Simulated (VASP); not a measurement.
**Rh: single point with PBE**

Crystal: Rh.

```
Rh
1.0
     0.00000    1.91683    1.91683
     1.91683    0.00000    1.91683
     1.91683    1.91683    0.00000
Rh
1
Direct
  0.00000 0.00000 0.00000
```

```yaml
Program: VASP 6.6.1
Task: single point
Functional: PBE
Potentials_or_basis: VASP PAW PBE potentials, release 64 (Rh_pv)
Cutoff: 500 eV
k_mesh: 8 × 8 × 8
Occupations: gaussian, width 0.1 eV
Spin: no spin polarisation
Dipole_correction: no
Further_INCAR_settings: ALGO = Normal; EDIFF = 1e-06; NBANDS = 14
```

- Pressure: 0.2 GPa
- Band gap on the k mesh: zero (an odd number of electrons rules out a gap without spin polarisation)

Levels at points of the mesh, in eV from the Fermi level:
```csv
k point,band 3,band 4,band 5,band 6,band 7,band 8,band 9,band 10,band 11,band 12
"(0.00, 0.00, 0.00)",-46.34,-7.81,-2.98,-2.98,-2.98,-0.96,-0.96,15.97,20.64,21.30
"(0.50, 0.00, 0.00)",-46.43,-5.94,-3.05,-3.05,0.54,0.54,0.73,8.38,15.47,20.64
"(0.50, 0.50, 0.00)",-46.59,-6.11,-5.75,0.51,0.93,0.93,3.20,11.95,13.15,13.15
```

It took 9.3 s on 1 thread of Intel Xeon 8481C (shared host), peak memory 0.12 GiB.
